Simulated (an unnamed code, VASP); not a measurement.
# BN: VASP beside the unnamed code

```xyz
4
Lattice="2.7621 0.0000 0.0000 -1.3810 2.1550 0.0000 0.0000 0.0000 6.2569" Properties=species:S:1:pos:R:3 pbc="T T T"
B     0.0000    1.4367    1.5642
B     1.3810    0.7183    4.6927
N     0.0000    1.4367    4.6927
N     1.3810    0.7183    1.5642
```

Change from the starting cell: normal strain along x +0.1100, normal strain along z -0.0367.

Alike in both runs: task relaxation of the atoms; functional LDA; k mesh 12 × 12 × 4; occupations gaussian, width 0.05 eV; no spin polarisation.

|  | VASP | unnamed code |
| --- | --- | --- |
| version | VASP 6.6.1 | unnamed code |
| potentials or method | VASP PAW LDA potentials, release 64 (B, N), cutoff 520 eV | scalar-relativistic, plane waves, PAW |
| valence electrons in the cell | 16 | 16 |

|  | VASP | unnamed code | unnamed code less VASP |
| --- | --- | --- | --- |
| gap on the k mesh at the Fermi level, each at its own relaxed structure (eV) | 3.44 | 3.45 | +0.012 |

LDA's correlation is that of Perdew and Zunger in VASP and of Perdew and Wang (1992) in the unnamed code. The unnamed code's warnings: stress scf threshold loose.

Cost of the runs:

- unnamed code: 9.7 s of wall time on 1 thread of an Intel Xeon 6975P-C (Granite Rapids), started by `dft run input.yaml --threads 1 --pin off --max-ram 2048MiB --backend cpu --events-out ev --progress --plain --runs-dir out`.

Each time is that of a single run on a host shared with other jobs, which can slow it. The unnamed code's time covers its whole relaxation, of 5 steps. The unnamed code was a development build. These times show the scale of the cost.
